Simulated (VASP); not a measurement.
The system is PbS.

```xyz
2
Lattice="0.0000 2.9872 2.9872 2.9872 0.0000 2.9872 2.9872 2.9872 0.0000" Properties=species:S:1:pos:R:3 pbc="T T T"
Pb    0.0000    0.0000    0.0000
S     2.9872    2.9872    2.9872
```

Program: VASP 6.6.1. Alike in all runs: task single point; no spin polarisation; cell as given; k mesh 4 × 4 × 4; smearing gaussian 0.01 eV.

Task: Order these runs on this cell by their band gap on the k mesh, lowest first.
A. level LDA; potentials or basis VASP PAW LDA potentials, release 64 (Pb_d, S); cutoff (eV) 500
B. level HSE06; potentials or basis VASP PAW PBE potentials, release 64 (Pb_d, S); cutoff (eV) 400; grid for exact exchange (PRECFOCK) Normal; screening parameter 0.2079 1/Å
C. level PBE; potentials or basis VASP PAW PBE potentials, release 64 (Pb_d, S); cutoff (eV) 500
D. level r2SCAN; potentials or basis VASP PAW PBE potentials, release 64 (Pb_d, S); cutoff (eV) 550

Result: A (0.28 eV), C (0.44 eV), D (0.70 eV), B (0.89 eV).

Caveats: all runs use coarse meshes; spin-orbit coupling is left out, which moves the levels of the heavy elements.

A k mesh can miss the band edges.

Wall time of the runs with 2 atoms in the input: LDA single point, 5.1 s; PBE single point, 7 s; r2SCAN single point, 34 s; HSE06 single point, 8.9 min. They ran on one MPI rank of Intel Xeon 6975P-C. Launch command: `mpirun -np 1 vasp_std > vasp.out`. Each time covers all that its run computed. The hosts were shared with other jobs.
